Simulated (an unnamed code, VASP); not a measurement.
# Cu: VASP beside the unnamed code

The input INCAR:

```
ALGO = Normal
DIPOL = 0.5 0.5 0.500
EDIFF = 1E-6
ENCUT = 520
GGA = PE
IDIPOL = 3
ISIF = 2
ISMEAR = 0
ISPIN = 2
LASPH = True
LCHARG = False
LDIPOL = True
LMAXMIX = 4
LORBIT = 11
LREAL = False
LWAVE = False
MAGMOM = 1 0 0 0 1
NBANDS = 40
NELM = 150
PREC = Accurate
SIGMA = 0.1
```

KPOINTS

```
k-points
0
Gamma
  15 15 1
```

File POSCAR:

```
Cu
1.0
    2.5680103728      0.0000000000      0.0000000000
   -1.2840051864      2.2239622200      0.0000000000
    0.0000000000      0.0000000000     23.3870563155
Cu
5
Direct
    0.3333333333      0.6666666667      0.3206902100
    0.6666666667      0.3333333333      0.4103451050
    0.3333333333      0.6666666667      0.5000000000
    0.6666666667      0.3333333333      0.5896548950
    0.3333333333      0.6666666667      0.6793097900
```

Input for the unnamed code:

```yaml
crystal:
  lattice:
    - [2.5680103728, 0.0, 0.0]
    - [-1.2840051864, 2.22396222, 0.0]
    - [0.0, 0.0, 23.3870563155]
  atoms:
    - { symbol: Cu, position: [0.3333333333, 0.6666666667, 0.32069021], spin: 1.0 }
    - { symbol: Cu, position: [0.6666666667, 0.3333333333, 0.410345105] }
    - { symbol: Cu, position: [0.3333333333, 0.6666666667, 0.5] }
    - { symbol: Cu, position: [0.6666666667, 0.3333333333, 0.589654895] }
    - { symbol: Cu, position: [0.3333333333, 0.6666666667, 0.67930979], spin: 1.0 }
basis:
  ecutwfc: 420
kpoints:
  mp_grid: { grid: [15, 15, 1] }
hamiltonian:
  xc: pbe
scf:
  occupations: { method: gaussian, width: 0.1 }
output:
  forces: true
  stress: true
  eigenvalues: true
  populations: true
  write_density: true
  write_potential: true
  elf: true
  volumetric_format: npy
magnetization:
  spin_polarized: true
efield:
  axis: 3
  dipole_correction: true
  ramp_width: 0.04
```

Alike in both runs: task single point; functional PBE; k mesh 15 × 15 × 1; occupations gaussian, width 0.1 eV; collinear spin.

```csv
,VASP,unnamed code
version,VASP 6.6.1,unnamed code
potentials or method,"VASP PAW PBE potentials, release 64 (Cu)","scalar-relativistic, plane waves, PAW"
plane-wave cutoff (eV),520,420
valence electrons in the cell,55,95
```

```tsv
	VASP	unnamed code	unnamed code less VASP
gap on the k mesh at the Fermi level (eV)	none	none	-
rms of the force components (eV/Å)	0.029	0.032	+0.0027
net moment per atom (μB)	0.00	0.00	0.000
```

Atom by atom the forces differ by 0.007 eV/Å (rms over components). A gap of «none» marks a metal or a gap that the smearing closes. With one functional, cell and mesh, what is left measures potentials, basis and numerics. VASP's potentials hold 55 valence electrons a cell and the unnamed code's 95, so a difference there can come from the potentials and not from the codes. The unnamed code's warnings: seeded moment not kept, xc potential rough in thin density.

How long it took:

|  | VASP | unnamed code |
| --- | --- | --- |
| wall time | not given | 110 s |
| run on | 1 core | 1 thread |
| processor | Intel Xeon Platinum 8488C (Sapphire Rapids) | Intel Xeon Platinum 8259CL (Skylake/Cascade Lake) |
| launch command | `mpirun -np 1 vasp_std > vasp.out` | `dft run input.yaml --threads 1 --pin off --max-ram 2560MiB --backend cpu --events-out ev --progress --plain --runs-dir out` |

Each time is that of a single run on a shared host, so it is rough. A run may also have computed things that aren't shown. The unnamed code was a development build.
